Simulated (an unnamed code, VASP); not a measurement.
# One calculation of La, two programs

```xyz
4
Lattice="3.7700 0.0000 0.0000 -1.8850 3.2649 0.0000 0.0000 0.0000 12.1300" Properties=species:S:1:pos:R:3 pbc="T T T"
La    0.0000    0.0000    0.0000
La    0.0000    0.0000    6.0650
La    0.0000    2.1766    3.0325
La    1.8850    1.0883    9.0975
```

Alike in both runs: functional PBE; k mesh 6 × 6 × 2; occupations gaussian, width 0.05 eV; no spin polarisation.

The unnamed code relaxed the structure, and its values are those at the end. VASP's run is a single point on that final structure, the one shown.

|  | VASP | unnamed code |
| --- | --- | --- |
| version | VASP 6.6.1 | unnamed code |
| potentials or method | VASP PAW PBE potentials, release 64 (La) | scalar-relativistic, plane waves, PAW |
| plane-wave cutoff (eV) | 520 | 600 |
| valence electrons in the cell | 44 | 44 |

VASP gave:

* pressure (GPa): 0.1

Q: Which values does the unnamed code return?

A: Pressure (GPa): 0.0.

Neither program's run includes spin-orbit coupling.
